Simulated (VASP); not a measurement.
# NaCl (Fm-3m) in VASP: a series of runs

Runs on NaCl. Level: r2SCAN+rVV10. Tasks: single point, relaxation of cell and atoms.

All numbers are computed with VASP 6.6.1; they aren't measurements. Logs are shortened: lines on timing, memory, paths and dates and some standing lists are left out, and cuts for length are marked.

**1. The cell of the first run**

It takes space group Fm-3m (No. 225, cubic). The conventional cell has a = 5.567 Å, b = 5.567 Å, c = 5.567 Å, α = 90.00°, β = 90.00°, γ = 90.00°. Within 3.7 Å of Na (site symmetry m-3m) lie 6 Cl at 2.78 Å. Cl (site symmetry m-3m) has 6 Na at 2.78 Å within 3.7 Å.

**2. Single point, r2SCAN+rVV10**

Contents of POSCAR:

```
NaCl
1.0
    0.0000000000      2.7835097982      2.7835097982
    2.7835097982      0.0000000000      2.7835097982
    2.7835097982      2.7835097982      0.0000000000
Na Cl
1 1
Direct
    0.0000000000      0.0000000000      0.0000000000
    0.5000000000      0.5000000000      0.5000000000
```

Contents of INCAR.step1:

```
  PREC = Accurate
  ENCUT = 550
  ISMEAR = 0
  SIGMA = 0.02
  LREAL = False
  LASPH = True
  NELM = 120
  NBANDS = 14
  GGA = PE
  ALGO = Normal
  EDIFF = 1E-5
  LWAVE = True
  LCHARG = False
  GGA_COMPAT = False
```

Contents of INCAR.step2:

```
  PREC = Accurate
  ENCUT = 550
  EDIFF = 1E-6
  ISMEAR = 0
  SIGMA = 0.02
  LREAL = False
  LASPH = True
  NELM = 120
  ALGO = Normal
  ISIF = 2
  LWAVE = False
  LCHARG = False
  METAGGA = R2SCAN
  LMIXTAU = True
  LUSE_VDW = True
  IVDW_NL = 2
  BPARAM = 11.95
  CPARAM = 0.0093
  NBANDS = 14
  ISTART = 1
  GGA_COMPAT = False
```

Contents of KPOINTS:

```
regular mesh
0
Gamma
  12 12 12
```

Potentials or basis: VASP PAW PBE potentials, release 64 (Na_pv, Cl).

Started as:

```sh
> cat potpaw_PBE.64/Na_pv/POTCAR potpaw_PBE.64/Cl/POTCAR > POTCAR
> cp INCAR.step1 INCAR
> mpirun -np 1 vasp_std > vasp.out
> cp INCAR.step2 INCAR
> mpirun -np 1 vasp_std > vasp.out
```

OUTCAR:

```text
PREC = Accurate
   ENCUT = 550
   EDIFF = 1E-6
   ISMEAR = 0
   LREAL = False
   LASPH = True
   NELM = 120
   ISIF = 2
   METAGGA = R2SCAN
   IVDW_NL = 2
   BPARAM = 11.95
   ISTART = 1

 ion  position               nearest neighbor table
   1  0.000  0.000  0.000-
   2  0.500  0.500  0.500-

  LATTYP: Found a face centered cubic cell.
 ALAT       =     5.5670195964

  Lattice vectors:

 A1 = (   0.0000000000,   2.7835097982,   2.7835097982)
 A2 = (   2.7835097982,   0.0000000000,   2.7835097982)
 A3 = (   2.7835097982,   2.7835097982,   0.0000000000)

Analysis of symmetry for initial positions (statically):
=====================================================================
 Subroutine PRICEL returns:
 Original cell was already a primitive cell.

 Routine SETGRP: Setting up the symmetry group for a
 face centered cubic supercell.

 Subroutine GETGRP returns: Found 48 space group operations
 (whereof 48 operations were pure point group operations)
 out of a pool of 48 trial point group operations.

The static configuration has the point symmetry O_h .

Analysis of symmetry for dynamics (positions and initial velocities):
=====================================================================
 Subroutine PRICEL returns:
 Original cell was already a primitive cell.

 Routine SETGRP: Setting up the symmetry group for a
 face centered cubic supercell.

 Subroutine GETGRP returns: Found 48 space group operations
 (whereof 48 operations were pure point group operations)
 out of a pool of 48 trial point group operations.

The dynamic configuration has the point symmetry O_h .

 Subroutine INISYM returns: Found 48 space group operations
 (whereof 48 operations are pure point group operations),
 and found     1 'primitive' translations

----------------------------------------------------------------------------------------

                                     Primitive cell

  volume of cell :      43.1329

  direct lattice vectors                    reciprocal lattice vectors
     0.000000000  2.783509798  2.783509798    -0.179629330  0.179629330  0.179629330
     2.783509798  0.000000000  2.783509798     0.179629330 -0.179629330  0.179629330
     2.783509798  2.783509798  0.000000000     0.179629330  0.179629330 -0.179629330

  length of vectors
     3.936477308  3.936477308  3.936477308     0.311127126  0.311127126  0.311127126

  position of ions in fractional coordinates (direct lattice)
     0.000000000  0.000000000  0.000000000
     0.500000000  0.500000000  0.500000000

  ion indices of the primitive-cell ions
   primitive index   ion index
                 1           1
                 2           2

----------------------------------------------------------------------------------------

 KPOINTS: regular mesh

Automatic generation of k-mesh.
 Grid dimensions read from file:
 generate k-points for:   12   12   12

 Generating k-lattice:

  Cartesian coordinates                     Fractional coordinates (reciprocal lattice)
    -0.014969111  0.014969111  0.014969111     0.083333333  0.000000000  0.000000000
     0.014969111 -0.014969111  0.014969111     0.000000000  0.083333333  0.000000000
     0.014969111  0.014969111 -0.014969111     0.000000000  0.000000000  0.083333333

  Length of vectors
     0.025927261  0.025927261  0.025927261

  Shift w.r.t. Gamma in fractional coordinates (k-lattice)
     0.000000000  0.000000000  0.000000000

 Subroutine IBZKPT returns following result:
 ===========================================

 Found     72 irreducible k-points:

 Following reciprocal coordinates:
            Coordinates               Weight
  0.000000  0.000000  0.000000      1.000000
  0.083333  0.000000  0.000000      8.000000
  0.166667  0.000000  0.000000      8.000000
  0.250000  0.000000  0.000000      8.000000
  0.333333  0.000000  0.000000      8.000000
  0.416667  0.000000  0.000000      8.000000
[... 16 lines left out ...]
  0.500000  0.166667  0.000000     24.000000
 -0.416667  0.166667  0.000000     24.000000
 [... further k-points ...]
   k-points           NKPTS =     72   k-points in BZ     NKDIM =     72   number of bands    NBANDS=     14
   number of dos      NEDOS =    301   number of ions     NIONS =      2
   total plane-waves  NPLWV =  27000
   dimension x,y,z NGX =    30 NGY =   30 NGZ =   30
   dimension x,y,z NGXF=    60 NGYF=   60 NGZF=   60
   ions per type =               1   1
   NGX,Y,Z   is equivalent  to a cutoff of  12.67, 12.67, 12.67 a.u.
   NGXF,Y,Z  is equivalent  to a cutoff of  25.34, 25.34, 25.34 a.u.
 SYSTEM =  unknown system
   PREC   = accura    normal or accurate (medium, high low for compatibility)
   ISTART =      1    job   : 0-new  1-cont  2-samecut
   ICHARG =      0    charge: 1-file 2-atom 10-const
   ISPIN  =      1    spin polarized calculation?
   LNONCOLLINEAR =      F non collinear calculations
   LSORBIT =      F    spin-orbit coupling
   LASPH  =      T    aspherical Exc in radial PAW
   ENCUT  =  550.0 eV  40.42 Ry    6.36 a.u.   7.53  7.53  7.53*2*pi/ulx,y,z
   NELM   =    120;   NELMIN=  2; NELMDL=  0     # of ELM steps
   EDIFF  = 0.1E-05   stopping-criterion for ELM
   LREAL  =      F    real-space projection
   EDIFFG = 0.1E-04   stopping-criterion for IOM
   NSW    =      0    number of steps for IOM
   IBRION =     -1    ionic relax: 0-MD 1-quasi-New 2-CG
   NFREE  =      0    steps in history (QN), initial steepest desc. (CG)
   ISIF   =      2    stress and relaxation
   ISYM   =      2    0-nonsym 1-usesym 2-fastsym
   POTIM  = 0.5000    time-step for ionic-motion
   TEBEG  =    0.0;   TEEND  =   0.0 temperature during run
   PSTRESS=    0.0 pullay stress
   NELECT =      14.0000    total number of electrons
   NUPDOWN=      -1.0000    fix difference up-down
   EMIN   =  10.00;   EMAX   =-10.00  energy-range for DOS
   EFERMI =   0.00;   METHOD = LEGACY
   ISMEAR =     0;   SIGMA  =   0.02  broadening in eV -4-tet -1-fermi 0-gaus
   EFERMI_NEDOS =   21; number of points for ismear=-14 and -15
   IALGO  =     38    algorithm
   IMIX   =      4    mixing-type and parameters
     AMIX     =   0.40;   BMIX     =  1.00
     AMIX_MAG =   1.60;   BMIX_MAG =  1.00
  volume/ion in A,a.u.               =      21.57       145.54
  Fermi-wavevector in a.u.,A,eV,Ry     =   1.125075  2.126083 17.222166  1.265793
  Thomas-Fermi vector in A             =   2.261750
   LORBIT       =      0    0 simple, 1 ext, 2 COOP (PROOUT), +10 PAW based schemes
   METAGGA = R2SCAN    functional components
   LHFCALC =     F    Hartree Fock is set to
   AEXX    =    0.0000 exact exchange contribution
   IVDW_NL    =     2    kernel type
   BPARAM     =11.9500
   IVDW    =     0    specifies the selected vdW correction
   LEPSILON=     F    determine dielectric tensor
   LRPA    =     F    only Hartree local field effects (RPA)
 non-spin polarized calculation
 Gauss-broadening in eV      SIGMA  =   0.02
  energy-cutoff  :      550.00
  volume of cell :       43.13
 maximum number of plane-waves:      1283
   NGX = 15   NGY = 15   NGZ = 15

 number of electron      14.0000010 magnetization

 Free energy of the ion-electron system (eV)
  ---------------------------------------------------
  ext. energy  EPLUGINS =         0.00000000
  ---------------------------------------------------
  free energy    TOTEN  =       -13.32170287 eV

  energy without entropy =      -13.32170287  energy(sigma->0) =      -13.32170287

 E-fermi :  -0.7319     XC(G=0):  -8.8896

 val. band max:       -0.9399215351   @ k =   0.0000   0.0000   0.0000
 cond. band min:       5.0648748222   @ k =   0.0000   0.0000   0.0000
 fundamental gap:      6.0047963573
 Fermi energy:        -0.7319267077

 k-point     1 :       0.0000    0.0000    0.0000
  band No.  band energies     occupation
      1     -22.3452      2.00000
      2     -22.3452      2.00000
      3     -22.3452      2.00000
      4     -14.2596      2.00000
      5      -0.9399      2.00000
      6      -0.9399      2.00000
      7      -0.9399      2.00000
      8       5.0649      0.00000
      9      10.8045      0.00000
     10      10.8045      0.00000
     11      10.8045      0.00000
     12      13.1295      0.00000
     13      13.1295      0.00000
     14      14.7101      0.00000

 k-point     2 :       0.0833    0.0000    0.0000
  band No.  band energies     occupation
      1     -22.3476      2.00000
      2     -22.3454      2.00000
      3     -22.3454      2.00000
      4     -14.2352      2.00000
      5      -1.1225      2.00000
      6      -0.9616      2.00000
      7      -0.9616      2.00000
      8       5.3053      0.00000
      9      10.5145      0.00000
     10      10.9111      0.00000
     11      10.9111      0.00000
     12      13.0126      0.00000
     13      13.0126      0.00000
     14      15.2546      0.00000

 k-point     3 :       0.1667    0.0000    0.0000
  band No.  band energies     occupation
      1     -22.3540      2.00000
      2     -22.3458      2.00000
      3     -22.3458      2.00000
      4     -14.1675      2.00000
      5      -1.5708      2.00000
      6      -1.0197      2.00000
      7      -1.0197      2.00000
      8       5.8947      0.00000
      9      10.0242      0.00000
     10      11.1408      0.00000
     11      11.1408      0.00000
     12      12.8721      0.00000
     13      12.8721      0.00000
     14      16.1588      0.00000
[... 324 lines left out ...]
 k-point    23 :       0.5000    0.1667    0.0000
  band No.  band energies     occupation
      1     -22.3748      2.00000
      2     -22.3513      2.00000
      3     -22.3491      2.00000
      4     -13.8613      2.00000
      5      -2.7951      2.00000
      6      -1.5642      2.00000
      7      -1.3361      2.00000
      8       7.6577      0.00000
      9       9.9771      0.00000
     10      10.2718      0.00000
     11      11.5080      0.00000
     12      14.6669      0.00000
     13      16.2483      0.00000
     14      17.1028      0.00000

 k-point    24 :      -0.4167    0.1667    0.0000
  band No.  band energies     occupation
      1     -22.3754      2.00000
      2     -22.3523      2.00000
      3     -22.3484      2.00000
      4     -13.8532      2.00000
      5      -2.8148      2.00000
      6      -1.6249      2.00000
      7      -1.3071      2.00000
      8       7.7060      0.00000
      9      10.0004      0.00000
     10      10.4514      0.00000
     11      11.4250      0.00000
     12      15.0588      0.00000
     13      15.2160      0.00000
     14      16.8732      0.00000

 [... further k-points ...]

------------------------ aborting loop because EDIFF is reached ----------------------------------------

  FORCE on cell =-STRESS in cart. coord.  units (eV):
  Direction    XX          YY          ZZ          XY          YZ          ZX
  --------------------------------------------------------------------------------------
  -------------------------------------------------------------------------------------
  Total       -0.0397953     -0.0397953     -0.0397953     -0.0000000      0.0000000      0.0000000
  in kB       -1.4782020     -1.4782020     -1.4782020     -0.0000000      0.0000000      0.0000000
  external PRESSURE =      -1.4782020 kB  Pullay stress =       0.0000000 kB

 VOLUME and BASIS-vectors are now :
 -----------------------------------------------------------------------------
  energy-cutoff  :      550.00
  volume of cell :       43.13
      direct lattice vectors                 reciprocal lattice vectors
     0.000000000  2.783509798  2.783509798    -0.179629330  0.179629330  0.179629330
     2.783509798  0.000000000  2.783509798     0.179629330 -0.179629330  0.179629330
     2.783509798  2.783509798  0.000000000     0.179629330  0.179629330 -0.179629330

 POSITION                                       TOTAL-FORCE (eV/Angst)
 -----------------------------------------------------------------------------------
      0.00000      0.00000      0.00000         0.000000     -0.000000      0.000000
      2.78351      2.78351      2.78351         0.000000      0.000000      0.000000
 -----------------------------------------------------------------------------------
    total drift:                               -0.000000      0.000000      0.000000

  FREE ENERGIE OF THE ION-ELECTRON SYSTEM (eV)
  ---------------------------------------------------
  free  energy   TOTEN  =       -13.3217028727 eV

  energy  without entropy=      -13.3217028727  energy(sigma->0) =      -13.32170287
```

Wall time 3.8 min (1 thread of Intel Xeon (Emerald Rapids), shared host); peak memory 0.3 GiB.

Results:

* Free energy: -13.3217 eV
* Pressure: -0.1 GPa
* Band gap on the k mesh: 6.00 eV

Levels at points of the mesh, in eV from the valence-band top:
| k point | band 4 | band 5 | band 6 | band 7 | band 8 | band 9 | band 10 | band 11 |
| --- | --- | --- | --- | --- | --- | --- | --- | --- |
| (0.00, 0.00, 0.00) | -13.32 | 0.00 | 0.00 | 0.00 | 6.00 | 11.74 | 11.74 | 11.74 |
| (0.50, 0.00, 0.00) | -12.93 | -2.06 | -0.30 | -0.30 | 7.94 | 11.82 | 11.82 | 11.87 |
| (0.50, 0.50, 0.00) | -12.88 | -1.81 | -0.65 | -0.65 | 8.50 | 8.50 | 12.42 | 16.18 |

Caveat: the PAW data sets were made with another functional, which shifts forces and pressure a little.

**3. Single point, r2SCAN+rVV10**

This run uses another cell than the first one, of 14.48 Å³/atom.

Contents of POSCAR:

```
NaCl
1.0
    0.0000000000      2.4371609134      2.4371609134
    2.4371609134      0.0000000000      2.4371609134
    2.4371609134      2.4371609134      0.0000000000
Na Cl
1 1
Direct
    0.0000000000      0.0000000000      0.0000000000
    0.5000000000      0.5000000000      0.5000000000
```

Contents of INCAR.step1:

```
PREC     = Accurate       # precision mode
ENCUT    = 550            # plane-wave cutoff, eV
ISMEAR   = 0              # smearing method
SIGMA    = 0.02           # smearing width, eV
LREAL    = F              # projectors in reciprocal space
LASPH    = T              # aspherical terms in the spheres
NELM     = 120            # most SCF steps
NBANDS   = 14             # bands
GGA      = PE             # functional
ALGO     = Normal         # electronic algorithm
EDIFF    = 1E-5           # SCF threshold, eV
LWAVE    = T              # write WAVECAR
LCHARG   = F              # write CHGCAR
GGA_COMPAT= F
```

Contents of INCAR.step2:

```
PREC     = Accurate       # precision mode
ENCUT    = 550            # plane-wave cutoff, eV
EDIFF    = 1E-6           # SCF threshold, eV
ISMEAR   = 0              # smearing method
SIGMA    = 0.02           # smearing width, eV
LREAL    = F              # projectors in reciprocal space
LASPH    = T              # aspherical terms in the spheres
NELM     = 120            # most SCF steps
ALGO     = Normal         # electronic algorithm
ISIF     = 2              # what is computed and relaxed
LWAVE    = F              # write WAVECAR
LCHARG   = F              # write CHGCAR
METAGGA  = R2SCAN         # meta-GGA
LMIXTAU  = T            
LUSE_VDW = T            
IVDW_NL  = 2            
BPARAM   = 11.95        
CPARAM   = 0.0093       
NBANDS   = 14             # bands
ISTART   = 1            
GGA_COMPAT= F
```

Contents of KPOINTS:

```
Automatic mesh
0
Gamma
  12 12 12
```

Potentials or basis: VASP PAW PBE potentials, release 64 (Na_pv, Cl).

Started as:

```sh
> cat potpaw_PBE.64/Na_pv/POTCAR potpaw_PBE.64/Cl/POTCAR > POTCAR
> cp INCAR.step1 INCAR
> mpirun -np 1 vasp_std > vasp.out
> cp INCAR.step2 INCAR
> mpirun -np 1 vasp_std > vasp.out
```

It took 4.1 min on 1 thread of Intel Xeon 8481C, shared host; peak memory 0.27 GiB.

Results (log left out):

- Free energy: -12.4414 eV
- Pressure: 29.7 GPa
- Band gap on the k mesh: 7.64 eV (least direct gap 8.40 eV)

Levels at points of the mesh, in eV from the valence-band top:
```tsv
k point	band 3	band 4	band 5	band 6	band 7	band 8	band 9	band 10	band 11	band 12
(0.00, 0.00, 0.00)	-21.15	-14.77	0.00	0.00	0.00	8.40	11.75	11.75	11.75	14.71
(0.50, 0.00, 0.00)	-21.16	-13.59	-3.74	-0.69	-0.69	8.53	12.60	12.60	15.65	18.94
(0.50, 0.50, 0.00)	-21.20	-13.61	-3.23	-1.19	-1.19	7.64	9.62	16.05	17.46	19.84
```

Caveat: the cell stands under pressure; the PAW data sets were made with another functional, which shifts forces and pressure a little. A k mesh can miss the band edges.

(Part 1 of 2 ends here.)
